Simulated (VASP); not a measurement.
A run of VASP 6.6.1 is set up as follows.

Contents of INCAR:

```
  ALGO = Normal
  DIPOL = 0.5 0.5 0.664
  EDIFF = 1E-6
  ENCUT = 400
  GGA = PE
  GGA_COMPAT = F
  IDIPOL = 3
  ISIF = 2
  ISMEAR = 0
  IVDW = 12
  LASPH = T
  LCHARG = F
  LDIPOL = T
  LREAL = F
  LWAVE = F
  NBANDS = 14
  NELM = 120
  NELMDL = -8
  PREC = Accurate
  SIGMA = 0.1
```

KPOINTS

```
k-points
0
Gamma
  4 4 1
```

File POSCAR:

```
Br
1.0
    5.7102790045      0.0000000000      0.0000000000
    0.0000000000      5.7102790045      0.0000000000
    0.0000000000      0.0000000000     24.0566655098
Br
2
Direct
   -0.2475631881      0.2457134896      0.6641111646
    0.2527401106     -0.2540931037      0.6640484605
```

Potentials or basis: VASP PAW PBE potentials, release 64 (Br).

The run is started by

```sh
$ cat potpaw_PBE.64/Br/POTCAR > POTCAR
$ mpirun -np 1 vasp_std > vasp.out
```

Question: What does it give for the gap between the frontier levels?

Answer: Zero (bands 7 and 8 overlap by 0.38 eV).

Question: What does it give for the dispersion energy per atom?

Answer: -0.048 eV.

Timing: the PBE+D3(BJ) single point behind this (2 atoms in its input) took 3.4 min on one MPI rank of Intel Xeon 8259CL. The host was shared with other jobs.
